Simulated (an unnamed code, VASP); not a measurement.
# MoS2 in VASP and in the unnamed code

Contents of INCAR:

```
SYSTEM = MoS2
  PREC = Accurate
  ENCUT = 400
  EDIFF = 1E-6
  ISMEAR = 0
  SIGMA = 0.04
  LREAL = .FALSE.
  LASPH = .TRUE.
  NELM = 120
  ALGO = Normal
  ISIF = 2
  LWAVE = .FALSE.
  LCHARG = .FALSE.
  LDIPOL = .TRUE.
  IDIPOL = 3
  DIPOL = 0.5 0.5 0.375
  GGA = PS
  IVDW = 13
  NBANDS = 20
  GGA_COMPAT = .FALSE.
  NELMDL = -8
```

Contents of KPOINTS:

```
regular mesh
0
G
  12 12 1
  0 0 0
```

The input POSCAR:

```
MoS2
1.0
    3.1573229138      0.0000000000      0.0000000000
   -1.5786614569      2.7343218514      0.0000000000
    0.0000000000      0.0000000000     24.5200000000
S Mo
2 1
Direct
    0.6666666667      0.3333333333      0.3119298636
    0.6666666667      0.3333333333      0.4383695576
    0.3333333333      0.6666666667      0.3751205384
```

Input for the unnamed code:

```yaml
crystal:
  lattice:
    - [3.1573229138, 0.0, 0.0]
    - [-1.5786614569, 2.7343218514, 0.0]
    - [0.0, 0.0, 24.52]
  atoms:
    - { symbol: S, position: [0.6666666667, 0.3333333333, 0.3119298636] }
    - { symbol: Mo, position: [0.3333333333, 0.6666666667, 0.3751205384] }
    - { symbol: S, position: [0.6666666667, 0.3333333333, 0.4383695576] }
basis:
  ecutwfc: 420
kpoints:
  mp_grid: { grid: [12, 12, 1] }
hamiltonian:
  xc: pbesol
  dispersion: d4
  pseudopotentials: { kind: paw, paw: { folder: soft_1 } }
scf:
  occupations: { method: gaussian, width: 0.04 }
  n_extra_bands: 7
  max_iter: 160
output:
  forces: true
  eigenvalues: true
efield:
  axis: 3
  dipole_correction: true
```

Alike in both runs: task single point; functional PBEsol; dispersion D4; k mesh 12 × 12 × 1; occupations gaussian, width 0.04 eV; no spin polarisation.

```csv
,VASP,unnamed code
version,VASP 6.6.1,unnamed code
potentials or method,"VASP PAW PBE potentials, release 64 (S, Mo_sv), cutoff 400 eV","scalar-relativistic, plane waves, PAW"
valence electrons in the cell,26,26
```

```csv
,VASP,unnamed code,unnamed code less VASP
gap on the k mesh at the Fermi level (eV),1.74,1.73,-0.012
least direct gap on the mesh (eV),1.74,1.74,-0.005
rms of the force components (eV/Å),0.009,0.009,0.0000
```

VASP's potentials were made for PBE, not for PBEsol, and the unnamed code warns of the same on its side.

How long it took:

- unnamed code: 3.6 s of wall time on 2 threads of an Intel Xeon Platinum 8488C (Sapphire Rapids), started by `dft run input.yaml --threads 2 --pin off --max-ram 5120MiB --backend cpu --events-out ev --progress --plain --runs-dir out`.

Each run was timed once on a shared host, so it is rough. A run may also have computed things that aren't shown. The unnamed code was a development build. These times show the scale of the cost.
